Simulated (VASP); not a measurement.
# MgH20Cl2O10 in VASP: further runs, part 2 of 2

VASP 6.6.1. The steps go on from the part before.

### 3 Single point, PBEsol

This run uses another cell than the first one, of 14.12 Å³/atom.

INCAR reads:

```
PREC = Accurate
ENCUT = 520
EDIFF = 1E-6
ISMEAR = -1
SIGMA = 0.05
LREAL = Auto
LASPH = True
NELM = 120
ALGO = Normal
ISIF = 2
LWAVE = False
LCHARG = False
GGA = PS
NBANDS = 70
GGA_COMPAT = False
```

KPOINTS reads:

```
regular mesh
0
Gamma
  1 1 1
```

POSCAR reads:

```
MgH20Cl2O10
1.0
    7.7523540000      0.0000000000      0.0000000000
    0.0000000000      7.7523540000      0.0000000000
    0.0000000000      0.0000000000      7.7523540000
O H Mg Cl
10 20 1 2
Direct
    0.5743674760      0.2614560687      0.2426359787
    0.0811624443     -0.1946763525      0.1628795589
    0.2770900297      0.5477820027      0.4937339033
    0.3000636968      0.4892707428      0.1391061347
    0.4815440575      0.8160747045      0.0895598937
    0.7398268964      0.0799241108      0.9117617694
    0.1701160706      0.2778510888      0.7072303458
    0.5569921085      0.5885309159      0.8557658745
    0.7514233741      0.6670748008      0.2685764866
    0.3079451738      1.0371688393      0.4068957635
    0.6451201790      0.2022740448      0.1400606835
    0.5869700997      0.1618218157      0.3079838717
    0.1609962600     -0.1364617766      0.2431261524
    0.0333963078     -0.0849032436      0.1178609749
    0.2284338409      0.6395992753      0.5719166075
    0.2848167150      0.4445617421      0.5773988133
    0.2971355539      0.5071749819      0.2646550970
    0.3371105086      0.3751118692      0.1262842228
    0.4688124407      0.9302335781      0.1279611328
    0.5643318146      0.7645032722      0.1757917660
    0.6815865220     -0.0305326614      0.9238097228
    0.7264632136      0.1096183172      0.7788988996
    0.0655026847      0.3454305621      0.7498367593
    0.1375195199      0.1539403386      0.7168145314
    0.5696463294      0.4741914520      0.8106827939
    0.6693321796      0.6085506415      0.8889557933
    0.7801888304      0.7021609178      0.3822580857
    0.8521024711      0.6185734036      0.2205781625
    0.3945253274      0.9511175573      0.4054381418
    0.3239790133      1.0616130275      0.5356179555
    0.2666673890      0.7022512130     -0.0256825217
    0.3390196062      0.9256543238      0.7703982558
    0.9766710860      0.5777599939      0.8806228405
```

Potentials or basis: VASP PAW PBE potentials, release 64 (O, H, Mg, Cl).

Started as:

```
> cat potpaw_PBE.64/O/POTCAR potpaw_PBE.64/H/POTCAR potpaw_PBE.64/Mg/POTCAR potpaw_PBE.64/Cl/POTCAR > POTCAR
> mpirun -np 1 vasp_gam > vasp.out
```

Run time: 83 s. Hardware: 1 thread of Intel Xeon 8481C, shared host; peak memory 0.46 GiB.

Results (log left out):

- Free energy: -156.1362 eV
- Pressure: -0.1 GPa
- Largest force: 4.481 eV/Å
- Band gap on the k mesh: 3.60 eV

Forces on the atoms (eV/Å):
```
O    1.759 -0.070 -4.121
O    0.927  1.547 -0.198
O   -0.170 -0.277  1.811
O   -0.889  2.354 -0.105
O    0.632 -1.609  0.765
O    0.041  1.051 -2.599
O   -1.283 -0.020  0.340
O   -3.267 -0.510 -0.880
O   -2.254  0.667 -0.208
O   -0.414  1.085  0.993
H   -1.248  2.052  1.041
H   -0.427 -1.964  2.613
H    0.219 -0.278  0.893
H   -0.512 -0.685 -0.419
H    0.487 -0.693 -0.895
H   -0.487  0.922 -1.247
H   -0.121  0.231  0.665
H    0.958 -2.044 -0.411
H   -0.421  2.285  0.329
H    0.097 -0.560 -0.507
H   -0.354 -0.381 -0.212
H    0.189 -0.731  3.152
H    1.087 -0.289 -0.232
H    0.505  0.643  0.078
H   -0.351 -0.881 -0.480
H    3.323  1.089  1.185
H    0.336  0.207  1.206
H    1.521 -0.626 -1.016
H    1.103 -1.578 -0.398
H   -0.883 -0.002 -1.001
Mg   0.052 -0.857  0.102
Cl  -0.443 -0.178  0.035
Cl   0.289  0.099 -0.282
```

Stress tensor (GPa, compression positive):
```
-0.37 -0.28  0.80
-0.28  0.96  0.44
 0.80  0.44 -0.98
```

Levels at points of the mesh, in eV from the valence-band top:
```tsv
k point	band 46	band 47	band 48	band 49	band 50	band 51
(0.00, 0.00, 0.00)	-0.26	-0.15	0.00	3.60	5.72	5.89
```

Caveat: the k points lie up to 0.81 Å⁻¹ apart; the atoms stand as in a frame of molecular dynamics; the PAW data sets were made with another functional, which shifts forces and pressure a little.

### 4 Single point, PBEsol

This run uses another cell than the first one, of 12.07 Å³/atom.

INCAR reads:

```
PREC = Accurate ; ENCUT = 520
EDIFF = 1E-6 ; ISMEAR = -1
SIGMA = 0.05 ; LREAL = Auto
LASPH = True ; NELM = 120
ALGO = Normal ; ISIF = 2
LWAVE = False ; LCHARG = False
GGA = PS ; NBANDS = 70
GGA_COMPAT = False
```

KPOINTS is that of step 3.

POSCAR reads:

```
MgH20Cl2O10
1.0
    7.3567940000      0.0000000000      0.0000000000
    0.0000000000      7.3567940000      0.0000000000
    0.0000000000      0.0000000000      7.3567940000
O H Mg Cl
10 20 1 2
Direct
    0.6219149265      0.2746576838      0.1062963024
    0.1171298258     -0.1948267139      0.1633048309
    0.2908060223      0.5046219862      0.5470589499
    0.3282679928      0.4823024812      0.2073049755
    0.5487444667      0.8266372553      0.0949190639
    0.9002562801      0.0574978720      0.8943161926
    0.2573811364      0.2563072991      0.8300218818
    0.4974177611      0.5523737650      0.8535919315
    0.7371417495      0.6445470676      0.3804918284
    0.3123099546      1.0209338470      0.3505874978
    0.6699657487      0.2590394675     -0.0195329650
    0.5815848588      0.1398978957      0.1134053774
    0.1757151281     -0.0987522554      0.2541868102
    0.0522374284     -0.1243748296      0.0581231444
    0.1561957559      0.5415538345      0.5687667753
    0.2994510924      0.3680271597      0.5846296634
    0.2804210638      0.4516369495      0.3252911526
    0.3977275971      0.3714933434      0.1798201771
    0.6341077377      0.8591106398     -0.0004077863
    0.6202430026      0.7495248610      0.1757287210
    0.9715373300      0.0162298958      0.7879927044
    0.9252671748      0.1938888054      0.8836865624
    0.1421814992      0.3267591834      0.8328492003
    0.2343004303      0.1275419700      0.8354046613
    0.4620626865      0.5653685559      0.7240382156
    0.6320416203      0.5386585515      0.8531161808
    0.7956183087      0.5895230993      0.4862580086
    0.8356085545      0.7169971050      0.3310273470
    0.4345235166      0.9834175050      0.3276563133
    0.2934974121      0.9939655779      0.4805218143
    0.3043717141      0.6396808175      0.0091072280
    0.2640960179      0.8745521487      0.7742638981
    0.9442972034      0.5213412255      0.8376338932
```

Started as:

```
> cat potpaw_PBE.64/O/POTCAR potpaw_PBE.64/H/POTCAR potpaw_PBE.64/Mg/POTCAR potpaw_PBE.64/Cl/POTCAR > POTCAR
> mpirun -np 1 vasp_gam > vasp.out
```

Wall time 59 s (1 thread of Intel Xeon 8481C, shared host); peak memory 0.4 GiB.

The run converged. Its results:

- Free energy: -157.4676 eV
- Pressure: -0.3 GPa
- Largest force: 3.131 eV/Å
- Band gap on the k mesh: 4.14 eV

Forces in eV/Å, atoms in the order of the input:
```
O   -0.468 -3.009 -0.731
O   -0.831  1.155 -1.013
O   -1.754 -1.584  0.435
O    0.392 -1.161 -1.015
O   -0.320  0.280  0.358
O    0.332  1.524 -0.522
O    0.357  1.793 -0.385
O    1.292 -0.230 -1.103
O   -0.022  0.206  0.010
O   -1.133  0.645  0.776
H   -0.135  0.774  0.543
H    0.427  1.842  0.435
H   -0.133 -0.753 -1.334
H    0.960 -0.648  1.770
H    2.021 -0.667  0.282
H   -0.493  1.900  0.272
H   -0.503  0.835  1.520
H    0.776 -0.014 -0.729
H    0.092  0.156 -0.527
H    0.065 -0.463  0.641
H   -0.137 -0.460  0.301
H   -0.466 -1.256  0.515
H    0.040 -0.191  0.062
H   -0.218 -1.121  0.141
H   -0.303 -0.109  0.054
H   -0.395  0.073  0.316
H   -0.229 -0.194  0.203
H    0.638  0.220 -0.281
H    1.042 -0.562 -0.488
H    0.027 -0.061  0.358
Mg  -0.661  1.596 -0.045
Cl  -0.150 -0.346 -0.618
Cl  -0.111 -0.173 -0.201
```

Stress tensor (GPa, compression positive):
```
-0.96 -0.15 -0.85
-0.15 -0.50  0.37
-0.85  0.37  0.57
```

Levels at points of the mesh, in eV from the valence-band top:
| k point | band 44 | band 45 | band 46 | band 47 | band 48 | band 49 | band 50 | band 51 | band 52 | band 53 |
| --- | --- | --- | --- | --- | --- | --- | --- | --- | --- | --- |
| (0.00, 0.00, 0.00) | -0.55 | -0.36 | -0.23 | -0.07 | 0.00 | 4.14 | 6.49 | 6.70 | 6.90 | 7.11 |

Caveat: the k points lie up to 0.85 Å⁻¹ apart; the atoms stand as in a frame of molecular dynamics; the PAW data sets were made with another functional, which shifts forces and pressure a little.

### 5 Overview

```csv
cell,gap on the mesh (eV),pressure (GPa),largest force (eV/Å)
"a = 7.384 Å, 33 atoms, atomic positions A",3.76,-0.3,2.91
"a = 7.752 Å, 33 atoms, atomic positions B",3.60,-0.1,4.48
"a = 7.357 Å, 33 atoms, atomic positions C",4.14,-0.3,3.13
```

Alike in all rows: task single point; level PBEsol; potentials or basis VASP PAW PBE potentials, release 64 (O, H, Mg, Cl); no spin polarisation; k mesh 1 × 1 × 1; cutoff (eV) 520; smearing fermi-dirac 0.05 eV.

Caveats: all runs use coarse meshes; the PAW data sets were made with another functional, which shifts forces and pressure a little; the atoms stand as in a frame of molecular dynamics (at least some runs).

Total energies depend on the potentials used, so only differences within one code and one set of settings carry meaning.
